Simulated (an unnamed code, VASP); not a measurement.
## HfSi3: VASP beside the unnamed code

```
Hf Si
1.0
     0.00000    3.24045    3.24045
     3.24045    0.00000    3.24045
     3.24045    3.24045    0.00000
Hf Si
1 3
Direct
  0.00000 0.00000 0.00000
  0.25000 0.25000 0.25000
  0.75000 0.75000 0.75000
  0.50000 0.50000 0.50000
```

Change from the starting cell: species swapped into the Ti3Os type (Fm-3m, No. 225).

Alike in both runs: task relaxation of cell and atoms; functional PBE; k mesh 12 × 12 × 12; occupations gaussian, width 0.1 eV; no spin polarisation.

|  | VASP | unnamed code |
| --- | --- | --- |
| version | VASP 6.6.1 | unnamed code |
| potentials or method | VASP PAW PBE potentials, release 64 (Hf_pv, Si) | scalar-relativistic, plane waves, PAW |
| plane-wave cutoff (eV) | 600 | 420 |
| valence electrons in the cell | 22 | 38 |

The unnamed code gave:

- gap on the k mesh at the Fermi level, each at its own relaxed structure (eV): none
- relaxed volume (Å³/atom): 16.83
- relaxed length of the cell vector where the two differ most in proportion (Å): 4.566

Problem. What did VASP give for the same quantities?

Solution. gap on the k mesh at the Fermi level, each at its own relaxed structure (eV): none; relaxed volume (Å³/atom): 16.79; relaxed length of the cell vector where the two differ most in proportion (Å): 4.563.

A gap of «none» marks a metal or a gap that the smearing closes. VASP's potentials hold 22 valence electrons a cell and the unnamed code's 38, so a difference there can come from the potentials and not from the codes.

Neither program's run includes spin-orbit coupling.

Time and hardware:

- unnamed code: 57 s of wall time on 1 thread of an Intel Xeon at 2.5 GHz (Skylake/Cascade Lake), started by `dft run input.yaml --threads 1 --pin off --max-ram 2560MiB --backend cpu --events-out ev --progress --plain --runs-dir out`.

Each run was timed once on a host shared with other jobs, which can slow it. The unnamed code's time covers its whole relaxation, of 4 steps. The unnamed code was a development build. These times show the scale of the cost.
